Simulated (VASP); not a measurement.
# CaO (P6_3/mmc) in VASP: further runs, part 2 of 2

VASP 6.6.1. Earlier steps stand in the parts before.

## (3) Single point, PBE (strain -0.030 along x and y, -0.015 along z)

INCAR reads:

```
  PREC = Accurate
  ENCUT = 520
  EDIFF = 1E-7
  ISMEAR = 0
  SIGMA = 0.05
  LREAL = F
  LASPH = T
  NELM = 100
  ALGO = Normal
  ISIF = 2
  LWAVE = F
  LCHARG = F
  GGA = PE
  NBANDS = 24
```

KPOINTS reads:

```
regular mesh
0
Gamma
  9 9 6
```

POSCAR reads:

```
CaO
1.0
    3.8722165498      0.0000000000      0.0000000000
   -1.9361082749      3.3534379011      0.0000000000
    0.0000000000      0.0000000000      4.7130674098
Ca O
2 2
Direct
    0.3333333333      0.6666666667      0.7500000000
    0.6666666667      0.3333333333      0.2500000000
    0.3333333333      0.6666666667      0.2500000000
    0.6666666667      0.3333333333      0.7500000000
```

Potentials or basis: VASP PAW PBE potentials, release 64 (Ca_sv, O).

Command:

```sh
> cat potpaw_PBE.64/Ca_sv/POTCAR potpaw_PBE.64/O/POTCAR > POTCAR
> mpirun -np 1 vasp_std > vasp.out
```

OUTCAR:

```text
PREC = Accurate
   ENCUT = 520
   EDIFF = 1E-7
   ISMEAR = 0
   LREAL = F
   LASPH = T
   NELM = 100
   ISIF = 2
   GGA = PE

 ion  position               nearest neighbor table
   1  0.333  0.667  0.750-   4 2.24   4 2.24   4 2.24   3 2.36   3 2.36
   2  0.667  0.333  0.250-   3 2.24   3 2.24   3 2.24   4 2.36   4 2.36
   3  0.333  0.667  0.250-   2 2.24   2 2.24   2 2.24   1 2.36   1 2.36
   4  0.667  0.333  0.750-   1 2.24   1 2.24   1 2.24   2 2.36   2 2.36

  LATTYP: Found a hexagonal cell.
 ALAT       =     3.8722165498
 C/A-ratio  =     1.2171497511

  Lattice vectors:

 A1 = (   3.8722165498,   0.0000000000,   0.0000000000)
 A2 = (  -1.9361082749,   3.3534379011,   0.0000000000)
 A3 = (   0.0000000000,   0.0000000000,   4.7130674098)

Analysis of symmetry for initial positions (statically):
=====================================================================
 Subroutine PRICEL returns:
 Original cell was already a primitive cell.

 Routine SETGRP: Setting up the symmetry group for a
 hexagonal supercell.

 Subroutine GETGRP returns: Found 24 space group operations
 (whereof 12 operations were pure point group operations)
 out of a pool of 24 trial point group operations.

The static configuration has the point symmetry D_3d.
 The point group associated with its full space group is D_6h.

Analysis of symmetry for dynamics (positions and initial velocities):
=====================================================================
 Subroutine PRICEL returns:
 Original cell was already a primitive cell.

 Routine SETGRP: Setting up the symmetry group for a
 hexagonal supercell.

 Subroutine GETGRP returns: Found 24 space group operations
 (whereof 12 operations were pure point group operations)
 out of a pool of 24 trial point group operations.

The dynamic configuration has the point symmetry D_3d.
[... 121 lines left out ...]
   IALGO  =     38    algorithm
   IMIX   =      4    mixing-type and parameters
     AMIX     =   0.40;   BMIX     =  1.00
     AMIX_MAG =   1.60;   BMIX_MAG =  1.00
  volume/ion in A,a.u.               =      15.30       103.25
  Fermi-wavevector in a.u.,A,eV,Ry     =   1.318885  2.492332 23.666763  1.739458
  Thomas-Fermi vector in A             =   2.448823
   LORBIT       =      0    0 simple, 1 ext, 2 COOP (PROOUT), +10 PAW based schemes
   GGA     = PE    functional components
   LHFCALC =     F    Hartree Fock is set to
   AEXX    =    0.0000 exact exchange contribution
   IVDW    =     0    specifies the selected vdW correction
   LEPSILON=     F    determine dielectric tensor
   LRPA    =     F    only Hartree local field effects (RPA)
 non-spin polarized calculation
 Gauss-broadening in eV      SIGMA  =   0.05
  energy-cutoff  :      520.00
  volume of cell :       61.20
 maximum number of plane-waves:      1668
 NGX is ok and might be reduce to    30

 number of electron      31.9999996 magnetization

 Free energy of the ion-electron system (eV)
  ---------------------------------------------------
  ext. energy  EPLUGINS =         0.00000000
  ---------------------------------------------------
  free energy    TOTEN  =       -25.17943162 eV

  energy without entropy =      -25.17943162  energy(sigma->0) =      -25.17943162

 E-fermi :   1.8981     XC(G=0):  -9.7437

 val. band max:        1.6995635258   @ k =   0.0000   0.0000   0.0000
 cond. band min:       5.1854084946   @ k =   0.0000   0.0000   0.0000
 fundamental gap:      3.4858449687
 Fermi energy:         1.8981300165

 k-point     1 :       0.0000    0.0000    0.0000
  band No.  band energies     occupation
      1     -35.6153      2.00000
      2     -35.4397      2.00000
      3     -17.0599      2.00000
      4     -16.7274      2.00000
      5     -16.7274      2.00000
      6     -16.4887      2.00000
[... 637 lines left out ...]
     23      10.7144      0.00000
     24      10.9776      0.00000

 [... further k-points ...]

------------------------ aborting loop because EDIFF is reached ----------------------------------------

  FORCE on cell =-STRESS in cart. coord.  units (eV):
  Direction    XX          YY          ZZ          XY          YZ          ZX
  --------------------------------------------------------------------------------------
  -------------------------------------------------------------------------------------
  Total        3.8676995      3.8676995      3.2720369      0.0000000      0.0000000     -0.0000000
  in kB      101.2534314    101.2534314     85.6594366      0.0000000      0.0000000     -0.0000000
  external PRESSURE =      96.0554331 kB  Pullay stress =       0.0000000 kB

 VOLUME and BASIS-vectors are now :
 -----------------------------------------------------------------------------
  energy-cutoff  :      520.00
  volume of cell :       61.20
      direct lattice vectors                 reciprocal lattice vectors
     3.872216550  0.000000000  0.000000000     0.258250020  0.149100718  0.000000000
    -1.936108275  3.353437901  0.000000000     0.000000000  0.298201437  0.000000000
     0.000000000  0.000000000  4.713067410     0.000000000  0.000000000  0.212176044

 POSITION                                       TOTAL-FORCE (eV/Angst)
 -----------------------------------------------------------------------------------
     -0.00000      2.23563      3.53480         0.000000     -0.000000      0.000000
      1.93611      1.11781      1.17827        -0.000000      0.000000      0.000000
     -0.00000      2.23563      1.17827         0.000000      0.000000      0.000000
      1.93611      1.11781      3.53480         0.000000     -0.000000      0.000000
 -----------------------------------------------------------------------------------
    total drift:                                0.000000     -0.000000      0.000000

  FREE ENERGIE OF THE ION-ELECTRON SYSTEM (eV)
  ---------------------------------------------------
  free  energy   TOTEN  =       -25.1794316242 eV

  energy  without entropy=      -25.1794316242  energy(sigma->0) =      -25.17943162
```

It took 34 s on 1 thread of Intel Xeon 6975P-C (Granite Rapids), shared host; peak memory 0.21 GiB.

Results:

```
Free energy            : -25.1794 eV
Pressure               : 9.6 GPa
Band gap on the k mesh : 3.49 eV
```

Caveat: the cell differs from its parent crystal (strain -0.030 along x and y, -0.015 along z); the cell stands under pressure. A k mesh can miss the band edges.

## (4) Single point, PBE (strain -0.030 along x and y, +0.000 along z)

INCAR reads:

```
SYSTEM = CaO
ALGO = Normal
EDIFF = 1E-6
ENCUT = 520
GGA = PE
ISIF = 2
ISMEAR = 0
LASPH = .True.
LCHARG = .False.
LREAL = .False.
LWAVE = .False.
NBANDS = 24
NELM = 60
PREC = Accurate
SIGMA = 0.05
```

KPOINTS reads:

```
k-points
0
Gamma
  9 9 6
  0 0 0
```

POSCAR: that of step 3 with these lines changed.

```diff
@@ -4,3 +4,3 @@
    -1.9361082749      3.3534379011      0.0000000000
-    0.0000000000      0.0000000000      4.7130674098
+    0.0000000000      0.0000000000      4.7848400100
 Ca O
```

Command:

```sh
> cat potpaw_PBE.64/Ca_sv/POTCAR potpaw_PBE.64/O/POTCAR > POTCAR
> mpirun -np 1 vasp_std > vasp.out
```

Wall time 33 s (1 thread of Intel Xeon 6975P-C (Granite Rapids), shared host); peak memory 0.21 GiB.

Results (log left out):

* Free energy: -25.2194 eV
* Pressure: 7.8 GPa
* Band gap on the k mesh: 3.48 eV

Stress tensor (GPa, compression positive):
```
9.17 0.00 0.00
0.00 9.17 0.00
0.00 0.00 4.95
```

Levels at points of the mesh, in eV from the valence-band top:
```tsv
k point	band 13	band 14	band 15	band 16	band 17	band 18	band 19	band 20
(0.00, 0.00, 0.00)	-1.23	-1.23	-1.12	0.00	3.48	6.40	6.40	7.77
(0.00, 0.00, 0.50)	-1.34	-1.34	-1.34	-1.34	5.32	5.32	8.06	8.06
```

Caveat: the cell differs from its parent crystal (strain -0.030 along x and y, +0.000 along z); the cell stands under pressure.

## (5) Single point, PBE (strain -0.015 along x and y, -0.030 along z)

INCAR reads:

```
PREC = Accurate
ENCUT = 520
EDIFF = 1E-6
ISMEAR = 0
SIGMA = 0.05
LREAL = False
LASPH = True
NELM = 80
ALGO = Normal
ISIF = 2
LWAVE = False
LCHARG = False
GGA = PE
NBANDS = 24
```

KPOINTS reads:

```
regular mesh
0
Gamma
  9 9 6
```

POSCAR reads:

```
CaO
1.0
    3.9320961871      0.0000000000      0.0000000000
   -1.9660480935      3.4052951882      0.0000000000
    0.0000000000      0.0000000000      4.6412948097
Ca O
2 2
Direct
    0.3333333333      0.6666666667      0.7500000000
    0.6666666667      0.3333333333      0.2500000000
    0.3333333333      0.6666666667      0.2500000000
    0.6666666667      0.3333333333      0.7500000000
```

Command:

```sh
> cat potpaw_PBE.64/Ca_sv/POTCAR potpaw_PBE.64/O/POTCAR > POTCAR
> mpirun -np 1 vasp_std > vasp.out
```

Wall time 35 s (1 thread of Intel Xeon 6975P-C (Granite Rapids), shared host); peak memory 0.21 GiB.

It converged, with:

```yaml
Free_energy: -25.2218 eV
Pressure: 8.0 GPa
Band_gap_on_the_k_mesh: 3.31 eV
```

Stress tensor (GPa, compression positive):
```
 6.65  0.00  0.00
 0.00  6.65  0.00
 0.00  0.00 10.81
```

Levels at points of the mesh, in eV from the valence-band top:
| k point | band 13 | band 14 | band 15 | band 16 | band 17 | band 18 | band 19 | band 20 |
| --- | --- | --- | --- | --- | --- | --- | --- | --- |
| (0.00, 0.00, 0.00) | -1.29 | -1.29 | -1.02 | 0.00 | 3.31 | 6.21 | 6.21 | 8.10 |
| (0.00, 0.00, 0.50) | -1.44 | -1.44 | -1.44 | -1.44 | 5.13 | 5.13 | 8.05 | 8.05 |

Caveat: the cell differs from its parent crystal (strain -0.015 along x and y, -0.030 along z); the cell stands under pressure. A k mesh can miss the band edges.

## (6) Summary

```tsv
cell	gap on the mesh (eV)	pressure (GPa)
a = 3.872, b = 3.872, c = 4.641 Å, angles 90.0, 90.0, 120.0°, 4 atoms	3.48	11.7
a = 3.872, b = 3.872, c = 4.713 Å, angles 90.0, 90.0, 120.0°, 4 atoms	3.49	9.6
a = 3.872, b = 3.872, c = 4.785 Å, angles 90.0, 90.0, 120.0°, 4 atoms	3.48	7.8
a = 3.932, b = 3.932, c = 4.641 Å, angles 90.0, 90.0, 120.0°, 4 atoms	3.31	8.0
```

Alike in all rows: task single point; level PBE; potentials or basis VASP PAW PBE potentials, release 64 (Ca_sv, O); no spin polarisation; k mesh 9 × 9 × 6; cutoff (eV) 520; smearing gaussian 0.05 eV.

Caveats: the cell stands under pressure.

Total energies depend on the potentials used, so only differences within one code and one set of settings carry meaning.
